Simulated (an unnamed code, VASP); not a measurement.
## One calculation of Ga2As, two programs

File INCAR:

```
SYSTEM = Ga2As
PREC = Accurate
ENCUT = 520
EDIFF = 1E-6
ISMEAR = 0
SIGMA = 0.1
LREAL = .FALSE.
LASPH = .TRUE.
NELM = 100
ALGO = Normal
ISIF = 2
LWAVE = .FALSE.
LCHARG = .FALSE.
GGA = PE
NBANDS = 22
```

File KPOINTS:

```
Automatic mesh
0
G
  6 6 4
  0 0 0
```

File POSCAR:

```
Ga2As
1.0
    3.8949204800      0.0000000000      0.0000000000
   -1.9474602400      3.3731000900      0.0000000000
    0.0000000000      0.0000000000      5.6263977400
Ga As
2 1
Direct
    0.6666666700      0.3333333300      0.0000000000
    0.3333333300      0.6666666700      0.5000000000
    0.0000000000      0.0000000000      0.5000000000
```

Input for the unnamed code:

```yaml
crystal:
  lattice:
    - [3.89492048, 0.0, 0.0]
    - [-1.94746024, 3.37310009, 0.0]
    - [0.0, 0.0, 5.62639774]
  atoms:
    - { symbol: Ga, position: [0.66666667, 0.33333333, 0.0] }
    - { symbol: Ga, position: [0.33333333, 0.66666667, 0.5] }
    - { symbol: As, position: [0.0, 0.0, 0.5] }
basis:
  ecutwfc: 420
kpoints:
  mp_grid: { grid: [6, 6, 4] }
hamiltonian:
  xc: pbe
scf:
  occupations: { method: gaussian, width: 0.1 }
  lower_state_search: "off"
output:
  forces: true
  stress: true
  eigenvalues: true
```

Alike in both runs: task single point; functional PBE; k mesh 6 × 6 × 4; occupations gaussian, width 0.1 eV; no spin polarisation.

```csv
,VASP,unnamed code
version,VASP 6.6.1,unnamed code
potentials or method,"VASP PAW PBE potentials, release 64 (Ga_d, As)","scalar-relativistic, plane waves, PAW"
plane-wave cutoff (eV),520,420
valence electrons in the cell,31,41
```

```csv
,VASP,unnamed code,unnamed code less VASP
gap on the k mesh at the Fermi level (eV),none,none,-
pressure (GPa),7.0,6.9,-0.07
"traceless stress, the component that is largest in VASP (GPa)",-8.88,-8.81,+0.074
```

A gap of «none» marks a metal or a gap that the smearing closes. VASP's potentials hold 31 valence electrons a cell and the unnamed code's 41, so a difference there can come from the potentials and not from the codes.

Cost of the runs:

|  | unnamed code | VASP |
| --- | --- | --- |
| wall time | 1.5 s | not given |
| run on | 1 thread | 1 core |
| processor | AMD EPYC 9R45 (Zen 5) | Intel Xeon 6975P-C (Granite Rapids) |
| launch command | `dft run input.yaml --threads 1 --pin off --max-ram 2560MiB --backend cpu --events-out ev --progress --plain --runs-dir out` | `mpirun -np 1 vasp_std > vasp.out` |

Each run was timed once on a host shared with other jobs, which can slow it. A run may also have computed things that aren't shown. The unnamed code was a development build.
